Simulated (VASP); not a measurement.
## HfC5: relaxation of cell and atoms with PBE

Crystal: HfC5.

```
Hf C
1.0
     4.90343    0.00000    0.00000
    -2.45171    4.24649    0.00000
     0.00000    0.00000    3.92141
Hf C
1 5
Direct
  0.00000 0.00000 0.00000
  0.33333 0.66667 0.00000
  0.66667 0.33333 0.00000
  0.50000 0.00000 0.50000
  0.50000 0.50000 0.50000
  0.00000 0.50000 0.50000
```

The cell was generated, and may not be a known phase.

```yaml
Program: VASP 6.6.1
Task: relaxation of cell and atoms
Functional: PBE
Potentials_or_basis: VASP PAW PBE potentials, release 64 (Hf_pv, C)
Cutoff: 600 eV
k_mesh: 4 × 4 × 4
Occupations: gaussian, width 0.2 eV
Spin: no spin polarisation
Dipole_correction: no
Further_INCAR_settings: ALGO = Normal; EDIFF = 1e-07; IBRION = 2; EDIFFG = -0.08; NSW = 36; ISIF = 3
```

```
Relaxed volume                        : 7.84 Å³/atom
Relaxed cell                          : a = 4.611 Å, b = 4.611 Å, c = 2.555 Å, α = 90.00°, β = 90.00°, γ = 120.00°
Space group after relaxing (to 0.1 Å) : P6/mmm (No. 191)
Energy gained by relaxing             : 1135.5 meV/atom
Ionic steps                           : 15
Pressure after relaxing               : 0.0 GPa
Band gap on the k mesh                : zero (bands 15 and 16 overlap by 2.44 eV)
```

Step by step:
```csv
step,energy change (eV),largest force (eV/Å),pressure (GPa),volume (Å³)
1,0.0000,0.0000,-33.22,81.65
2,-4.4403,0.0000,-4.38,52.64
3,-4.4636,0.0000,-0.06,51.19
4,-4.4621,0.0000,1.68,50.67
5,-4.6761,0.0000,0.54,50.42
6,-5.4517,0.0000,0.99,49.36
7,-6.5495,0.0000,8.16,45.89
8,-5.9548,0.0000,-1.15,48.44
9,-6.7718,0.0000,-0.55,47.12
10,-6.8100,0.0000,1.73,46.73
11,-6.8106,0.0000,0.98,46.85
12,-6.8046,0.0000,-3.55,47.78
13,-6.8119,0.0000,-0.39,47.12
14,-6.8076,0.0000,0.95,46.90
15,-6.8128,0.0000,-0.01,47.06
```

Final structure:
```
Hf C
1.0
     4.61112    0.00000    0.00000
    -2.30556    3.99335    0.00000
     0.00000    0.00000    2.55547
Hf C
1 5
Cartesian
  0.0000 0.0000 0.0000
  0.0000 2.6622 0.0000
  2.3056 1.3311 0.0000
  2.3056 0.0000 1.2777
  1.1528 1.9967 1.2777
  -1.1528 1.9967 1.2777
```

Levels at points of the mesh, in eV from the Fermi level:
| k point | band 12 | band 13 | band 14 | band 15 | band 16 | band 17 | band 18 | band 19 |
| --- | --- | --- | --- | --- | --- | --- | --- | --- |
| (0.00, 0.00, 0.00) | 1.02 | 1.02 | 1.32 | 1.78 | 2.25 | 2.25 | 3.36 | 3.36 |
| (0.50, 0.00, 0.00) | -2.33 | -1.90 | -1.80 | 0.50 | 1.85 | 2.26 | 3.39 | 4.27 |
| (0.00, 0.00, 0.50) | -6.11 | -6.11 | -0.62 | -0.62 | 2.92 | 2.92 | 3.44 | 4.39 |
| (0.50, 0.00, 0.50) | -2.54 | -2.36 | -1.40 | -1.17 | -0.66 | -0.58 | 0.99 | 2.38 |

Run time: 5 min on 1 thread of Intel Xeon 8481C, on a shared host, peak memory 0.24 GiB.

Caveat: the k points lie up to 0.61 Å⁻¹ apart in the final cell, too coarse for converged energies and pressures of a metal; the volume moved by over 15 % at a fixed basis, so the end points are rough; spin-orbit coupling is left out, which moves the levels of the heavy elements.
